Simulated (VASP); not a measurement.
# Hf3Si4O16 (a cell with a defect) in VASP: single point with r2SCAN

Aim: the single point of Hf3Si4O16 (a cell with a defect) with r2SCAN.

Everything below comes from runs of VASP 6.6.1. Logs are shortened: lines on timing, memory, paths and dates and some standing lists are left out, and cuts for length are marked.

### Step 1. The cell of the first run

The cell holds a defect, 23 atoms: a = 6.647 Å, b = 6.647 Å, c = 6.015 Å, α = 90.00°, β = 90.00°, γ = 90.00°.

### Step 2. Single point, r2SCAN

Input file POSCAR:

```
Hf3Si4O16
1.0
    6.6465279200      0.0000000000      0.0000000000
    0.0000000000      6.6465279200      0.0000000000
    0.0000000000      0.0000000000      6.0147349600
Hf Si O
3 4 16
Direct
    0.0061055800      0.0007499800      0.0265824100
   -0.2495206400      0.6528226100      0.3794817800
    0.4934380400      0.0004154900      0.7315842400
    0.0580576200      0.4957663900      0.8369277100
    0.4926367200      0.0063541600      0.2530739700
    0.0075323800      0.0073991300      0.5060428300
    0.4444411000      0.4951764200     -0.0778499100
    0.0176560000      0.8092415000      0.3397391200
    0.5337185600      0.2710697500      0.8538268900
    0.2607748800      0.4920441600      0.6832937500
    0.7020783200     -0.0260680900      0.1200754400
    0.3202423400     -0.0080788900      0.0653897200
    0.8748446700      0.4982305200      0.6046936600
    0.0231212100      0.1780147900      0.3235491300
    0.5350675900      0.7098657200      0.8249540400
    0.2408045100      0.4952695700      0.0742396300
    0.7987361800     -0.0239761400      0.6406891200
   -0.0341867600      0.7102833100      0.9320610000
    0.4781205500      0.1776138300      0.4353783200
   -0.0301182300      0.2726107700      0.9081296600
    0.4825355800      0.8088309800      0.4199531300
    0.1798701700     -0.0081654300      0.6937016100
    0.6244210300      0.5000558500      0.1537269400
```

Input file INCAR.step1:

```
SYSTEM = Hf3Si4O16
PREC = Accurate
ENCUT = 580
ISMEAR = -1
SIGMA = 0.01
LREAL = .FALSE.
LASPH = .TRUE.
NELM = 120
NBANDS = 88
NELECT = 146.0
GGA = PE
ALGO = Normal
EDIFF = 1E-5
LWAVE = .TRUE.
LCHARG = .FALSE.
GGA_COMPAT = .FALSE.
```

Input file INCAR.step2:

```
SYSTEM = Hf3Si4O16
PREC = Accurate
ENCUT = 580
EDIFF = 1E-6
ISMEAR = -1
SIGMA = 0.01
LREAL = .FALSE.
LASPH = .TRUE.
NELM = 120
ALGO = Normal
ISIF = 2
LWAVE = .FALSE.
LCHARG = .FALSE.
METAGGA = R2SCAN
LMIXTAU = .TRUE.
NBANDS = 88
NELECT = 146.0
ISTART = 1
GGA_COMPAT = .FALSE.
```

Input file KPOINTS:

```
Automatic mesh
0
Gamma
  1 1 1
  0.25 0.25 0.25
```

Potentials or basis: VASP PAW PBE potentials, release 64 (Hf_pv, Si, O).

Run with:

```
$ cat potpaw_PBE.64/Hf_pv/POTCAR potpaw_PBE.64/Si/POTCAR potpaw_PBE.64/O/POTCAR > POTCAR
$ cp INCAR.step1 INCAR
$ mpirun -np 1 vasp_std > vasp.out
$ cp INCAR.step2 INCAR
$ mpirun -np 1 vasp_std > vasp.out
```

OUTCAR:

```text
SYSTEM = Hf3Si4O16
   PREC = Accurate
   ENCUT = 580
   EDIFF = 1E-6
   ISMEAR = -1
   LREAL = .FALSE.
   LASPH = .TRUE.
   NELM = 120
   ISIF = 2
   METAGGA = R2SCAN
   NELECT = 146.0
   ISTART = 1

 ion  position               nearest neighbor table
   1  0.006  0.001  0.027-  20 1.96  18 2.03  12 2.10  11 2.11  14 2.14   8 2.27  22 2.31  17 2.70
                             6 2.88   6 3.13   4 3.50   5 3.51   2 3.57   3 3.69   3 3.84
   2  0.750  0.653  0.379-  13 1.89  23 1.89   8 2.07  21 2.08  11 2.66  17 2.68   5 3.01   6 3.01
                             1 3.57   3 3.57
   3  0.493  0.000  0.732-   9 1.96  15 2.03  22 2.10  17 2.11  19 2.14  21 2.27  12 2.32  11 2.72
                             5 2.88   5 3.14   7 3.50   6 3.50   2 3.57   1 3.69   1 3.84
   4  0.058  0.496  0.837-  10 1.63  20 1.65  18 1.65  13 1.85  16 1.87   7 2.62   1 3.50
   5  0.493  0.006  0.253-  19 1.58  12 1.61  11 1.62  21 1.65   3 2.88   2 3.01   3 3.14   1 3.51

   6  0.008  0.007  0.506-  14 1.58  22 1.61  17 1.62   8 1.66   1 2.88   2 3.01   1 3.13   3 3.50

   7  0.444  0.495  0.922-  16 1.63   9 1.66  15 1.66  23 1.84  10 1.89   4 2.62   3 3.50
   8  0.018  0.809  0.340-   6 1.66   2 2.07   1 2.27
   9  0.534  0.271  0.854-   7 1.66   3 1.96
  10  0.261  0.492  0.683-   4 1.63   7 1.89
  11  0.702  0.974  0.120-   5 1.62   1 2.11   2 2.66   3 2.72
  12  0.320  0.992  0.065-   5 1.61   1 2.10   3 2.32
  13  0.875  0.498  0.605-   4 1.85   2 1.89
  14  0.023  0.178  0.324-   6 1.58   1 2.14
  15  0.535  0.710  0.825-   7 1.66   3 2.03
  16  0.241  0.495  0.074-   7 1.63   4 1.87
  17  0.799  0.976  0.641-   6 1.62   3 2.11   2 2.68   1 2.70
  18  0.966  0.710  0.932-   4 1.65   1 2.03
  19  0.478  0.178  0.435-   5 1.58   3 2.14
  20  0.970  0.273  0.908-   4 1.65   1 1.96
  21  0.483  0.809  0.420-   5 1.65   2 2.08   3 2.27
  22  0.180  0.992  0.694-   6 1.61   3 2.10   1 2.31
  23  0.624  0.500  0.154-   7 1.84   2 1.89

  LATTYP: Found a simple tetragonal cell.
 ALAT       =     6.6465279200
 C/A-ratio  =     0.9049439094

  Lattice vectors:

 A1 = (   6.6465279200,   0.0000000000,   0.0000000000)
 A2 = (   0.0000000000,   6.6465279200,   0.0000000000)
 A3 = (   0.0000000000,   0.0000000000,   6.0147349600)

Analysis of symmetry for initial positions (statically):
=====================================================================
 Subroutine PRICEL returns:
 Original cell was already a primitive cell.

 Routine SETGRP: Setting up the symmetry group for a
 simple tetragonal supercell.

 Subroutine GETGRP returns: Found  1 space group operations
 (whereof  1 operations were pure point group operations)
 out of a pool of 16 trial point group operations.

The static configuration has the point symmetry C_1 .

Analysis of symmetry for dynamics (positions and initial velocities):
=====================================================================
 Subroutine PRICEL returns:
 Original cell was already a primitive cell.

 Routine SETGRP: Setting up the symmetry group for a
 simple tetragonal supercell.

 Subroutine GETGRP returns: Found  1 space group operations
 (whereof  1 operations were pure point group operations)
 out of a pool of 16 trial point group operations.

The dynamic configuration has the point symmetry C_1 .

 Subroutine INISYM returns: Found  1 space group operations
 (whereof  1 operations are pure point group operations),
 and found     1 'primitive' translations

----------------------------------------------------------------------------------------

                                     Primitive cell

  volume of cell :     265.7089

  direct lattice vectors                    reciprocal lattice vectors
     6.646527920  0.000000000  0.000000000     0.150454495  0.000000000  0.000000000
     0.000000000  6.646527920  0.000000000     0.000000000  0.150454495  0.000000000
     0.000000000  0.000000000  6.014734960     0.000000000  0.000000000  0.166258365

  length of vectors
     6.646527920  6.646527920  6.014734960     0.150454495  0.150454495  0.166258365

  position of ions in fractional coordinates (direct lattice)
     0.006105580  0.000749980  0.026582410
     0.750479360  0.652822610  0.379481780
     0.493438040  0.000415490  0.731584240
     0.058057620  0.495766390  0.836927710
     0.492636720  0.006354160  0.253073970
     0.007532380  0.007399130  0.506042830
[... 15 lines left out ...]
     0.179870170  0.991834570  0.693701610
     0.624421030  0.500055850  0.153726940

  ion indices of the primitive-cell ions
   primitive index   ion index
                 1           1
                 2           2
                 3           3
                 4           4
                 5           5
                 6           6
[... 15 lines left out ...]
                22          22
                23          23

----------------------------------------------------------------------------------------

 KPOINTS: Automatic mesh

Automatic generation of k-mesh.
 Grid dimensions read from file:
 generate k-points for:    1    1    1

 Generating k-lattice:

  Cartesian coordinates                     Fractional coordinates (reciprocal lattice)
     0.150454495  0.000000000  0.000000000     1.000000000  0.000000000  0.000000000
     0.000000000  0.150454495  0.000000000     0.000000000  1.000000000  0.000000000
     0.000000000  0.000000000  0.166258365     0.000000000  0.000000000  1.000000000

  Length of vectors
     0.150454495  0.150454495  0.166258365

  Shift w.r.t. Gamma in fractional coordinates (k-lattice)
     0.250000000  0.250000000  0.250000000

 Subroutine IBZKPT returns following result:
 ===========================================

 Found      4 irreducible k-points:

 Following reciprocal coordinates:
            Coordinates               Weight
  0.250000  0.250000  0.250000      2.000000
 -0.250000  0.250000  0.250000      2.000000
 -0.250000 -0.250000  0.250000      2.000000
  0.250000 -0.250000  0.250000      2.000000
   k-points           NKPTS =      4   k-points in BZ     NKDIM =      4   number of bands    NBANDS=     88
   number of dos      NEDOS =    301   number of ions     NIONS =     23
   total plane-waves  NPLWV = 139968
   dimension x,y,z NGX =    54 NGY =   54 NGZ =   48
   dimension x,y,z NGXF=   108 NGYF=  108 NGZF=   96
   ions per type =               3   4  16
   NGX,Y,Z   is equivalent  to a cutoff of  13.51, 13.51, 13.27 a.u.
   NGXF,Y,Z  is equivalent  to a cutoff of  27.01, 27.01, 26.53 a.u.
 SYSTEM =  Hf3Si4O16
   PREC   = accura    normal or accurate (medium, high low for compatibility)
   ISTART =      1    job   : 0-new  1-cont  2-samecut
   ICHARG =      0    charge: 1-file 2-atom 10-const
   ISPIN  =      1    spin polarized calculation?
   LNONCOLLINEAR =      F non collinear calculations
   LSORBIT =      F    spin-orbit coupling
   LASPH  =      T    aspherical Exc in radial PAW
   ENCUT  =  580.0 eV  42.63 Ry    6.53 a.u.  13.05 13.05 11.81*2*pi/ulx,y,z
   NELM   =    120;   NELMIN=  2; NELMDL=  0     # of ELM steps
   EDIFF  = 0.1E-05   stopping-criterion for ELM
   LREAL  =      F    real-space projection
   EDIFFG = 0.1E-04   stopping-criterion for IOM
   NSW    =      0    number of steps for IOM
   IBRION =     -1    ionic relax: 0-MD 1-quasi-New 2-CG
   NFREE  =      0    steps in history (QN), initial steepest desc. (CG)
   ISIF   =      2    stress and relaxation
   ISYM   =      2    0-nonsym 1-usesym 2-fastsym
   POTIM  = 0.5000    time-step for ionic-motion
   TEBEG  =    0.0;   TEEND  =   0.0 temperature during run
   PSTRESS=    0.0 pullay stress
   NELECT =     146.0000    total number of electrons
   NUPDOWN=      -1.0000    fix difference up-down
   EMIN   =  10.00;   EMAX   =-10.00  energy-range for DOS
   EFERMI =   0.00;   METHOD = LEGACY
   ISMEAR =    -1;   SIGMA  =   0.01  broadening in eV -4-tet -1-fermi 0-gaus
   EFERMI_NEDOS =   21; number of points for ismear=-14 and -15
   IALGO  =     38    algorithm
   IMIX   =      4    mixing-type and parameters
     AMIX     =   0.40;   BMIX     =  1.00
     AMIX_MAG =   1.60;   BMIX_MAG =  1.00
  volume/ion in A,a.u.               =      11.55        77.96
  Fermi-wavevector in a.u.,A,eV,Ry     =   1.340881  2.533899 24.462774  1.797963
  Thomas-Fermi vector in A             =   2.469159
   LORBIT       =      0    0 simple, 1 ext, 2 COOP (PROOUT), +10 PAW based schemes
   METAGGA = R2SCAN    functional components
   LHFCALC =     F    Hartree Fock is set to
   AEXX    =    0.0000 exact exchange contribution
   IVDW    =     0    specifies the selected vdW correction
   LEPSILON=     F    determine dielectric tensor
   LRPA    =     F    only Hartree local field effects (RPA)
 non-spin polarized calculation
  energy-cutoff  :      580.00
  volume of cell :      265.71
 maximum number of plane-waves:      8436
 NGX is ok and might be reduce to    54
   NGX = 27   NGY = 27   NGZ = 23

 number of electron     146.0000011 magnetization

 Free energy of the ion-electron system (eV)
  ---------------------------------------------------
  ext. energy  EPLUGINS =         0.00000000
  ---------------------------------------------------
  free energy    TOTEN  =      -318.06516969 eV

  energy without entropy =     -318.06516969  energy(sigma->0) =     -318.06516969

 E-fermi :   3.1355     XC(G=0): -11.2104

 val. band max:        2.7680269505   @ k =   0.2500  -0.2500   0.2500
 cond. band min:       7.3453958632   @ k =  -0.2500  -0.2500   0.2500
 fundamental gap:      4.5773689126
 Fermi energy:         3.1355394220

 k-point     1 :       0.2500    0.2500    0.2500
  band No.  band energies     occupation
      1     -28.9194      2.00000
      2     -28.8700      2.00000
      3     -28.8438      2.00000
      4     -28.8014      2.00000
      5     -28.6671      2.00000
      6     -28.6526      2.00000
[... 77 lines left out ...]
     84       9.9173      0.00000
     85       9.9705      0.00000

 k-point     2 :      -0.2500    0.2500    0.2500
  band No.  band energies     occupation
      1     -28.9153      2.00000
      2     -28.8692      2.00000
      3     -28.8452      2.00000
      4     -28.8080      2.00000
      5     -28.6616      2.00000
      6     -28.6562      2.00000
[... 77 lines left out ...]
     84       9.8732      0.00000
     85      10.0458      0.00000

 k-point     3 :      -0.2500   -0.2500    0.2500
  band No.  band energies     occupation
      1     -28.9153      2.00000
      2     -28.8692      2.00000
      3     -28.8452      2.00000
      4     -28.8080      2.00000
      5     -28.6615      2.00000
      6     -28.6564      2.00000
[... 77 lines left out ...]
     84       9.8574      0.00000
     85      10.0638      0.00000

 k-point     4 :       0.2500   -0.2500    0.2500
  band No.  band energies     occupation
      1     -28.9194      2.00000
      2     -28.8700      2.00000
      3     -28.8438      2.00000
      4     -28.8014      2.00000
      5     -28.6670      2.00000
      6     -28.6527      2.00000
[... 77 lines left out ...]
     84       9.9179      0.00000
     85       9.9916      0.00000
 [bands above 85 left out]

------------------------ aborting loop because EDIFF is reached ----------------------------------------

  FORCE on cell =-STRESS in cart. coord.  units (eV):
  Direction    XX          YY          ZZ          XY          YZ          ZX
  --------------------------------------------------------------------------------------
  -------------------------------------------------------------------------------------
  Total       34.6064954     33.8953477     37.8885788      0.0979668     -0.1364447     -2.2814390
  in kB      208.6709733    204.3828798    228.4613488      0.5907224     -0.8227374    -13.7566690
  external PRESSURE =     213.8384006 kB  Pullay stress =       0.0000000 kB

 VOLUME and BASIS-vectors are now :
 -----------------------------------------------------------------------------
  energy-cutoff  :      580.00
  volume of cell :      265.71
      direct lattice vectors                 reciprocal lattice vectors
     6.646527920  0.000000000  0.000000000     0.150454495  0.000000000  0.000000000
     0.000000000  6.646527920  0.000000000     0.000000000  0.150454495  0.000000000
     0.000000000  0.000000000  6.014734960     0.000000000  0.000000000  0.166258365

 POSITION                                       TOTAL-FORCE (eV/Angst)
 -----------------------------------------------------------------------------------
      0.04058      0.00498      0.15989         0.085067      0.049454      0.036753
      4.98808      4.33900      2.28248        -0.039333     -0.213473      0.020515
      3.27965      0.00276      4.40029        -0.023379      0.061423      0.043754
      0.38588      3.29513      5.03390        -0.127272     -0.046874     -0.023547
      3.27432      0.04223      1.52217        -0.060066     -0.002474     -0.031445
      0.05006      0.04918      3.04371         0.047249     -0.065231      0.020332
[... 15 lines left out ...]
      1.19551      6.59226      4.17243        -0.053867      0.059445     -0.122343
      4.15023      3.32364      0.92463         0.116848      0.277669      0.146067
 -----------------------------------------------------------------------------------
    total drift:                               -0.000483      0.002891      0.000301

  FREE ENERGIE OF THE ION-ELECTRON SYSTEM (eV)
  ---------------------------------------------------
  free  energy   TOTEN  =      -318.0651696864 eV

  energy  without entropy=     -318.0651696864  energy(sigma->0) =     -318.06516969
```

Wall time 14 min (1 thread of Intel Xeon (Emerald Rapids), shared host); peak memory 0.45 GiB.

Results:

```
Free energy   : -318.0652 eV
Largest force : 0.551 eV/Å
```

Forces on the atoms (eV/Å):
```
Hf   0.085  0.049  0.037
Hf  -0.039 -0.213  0.021
Hf  -0.023  0.061  0.044
Si  -0.127 -0.047 -0.024
Si  -0.060 -0.002 -0.031
Si   0.047 -0.065  0.020
Si   0.138 -0.044 -0.010
O   -0.337  0.332  0.114
O   -0.284 -0.053 -0.084
O   -0.138  0.025  0.447
O   -0.055 -0.004  0.143
O    0.069  0.022  0.117
O   -0.016  0.307 -0.107
O   -0.063 -0.528  0.059
O   -0.182  0.097  0.015
O    0.145 -0.010 -0.413
O    0.068 -0.018 -0.157
O    0.187  0.083 -0.005
O    0.040 -0.544 -0.079
O    0.146 -0.124  0.001
O    0.338  0.338 -0.130
O   -0.054  0.059 -0.122
O    0.117  0.278  0.146
```

Levels at points of the mesh, in eV from the Fermi level:
```csv
k point,band 70,band 71,band 72,band 73,band 74,band 75,band 76,band 77
"(0.25, 0.25, 0.25)",-0.96,-0.56,-0.45,-0.37,4.24,4.56,4.77,4.88
```

Caveat: the cell carries a net charge on a neutralising background, which shifts energy and pressure; the cell is charged against a uniform background, so pressure and absolute levels hang on convention; the PAW data sets were made with another functional, which shifts forces and pressure a little; spin-orbit coupling is left out, which moves the levels of the heavy elements.
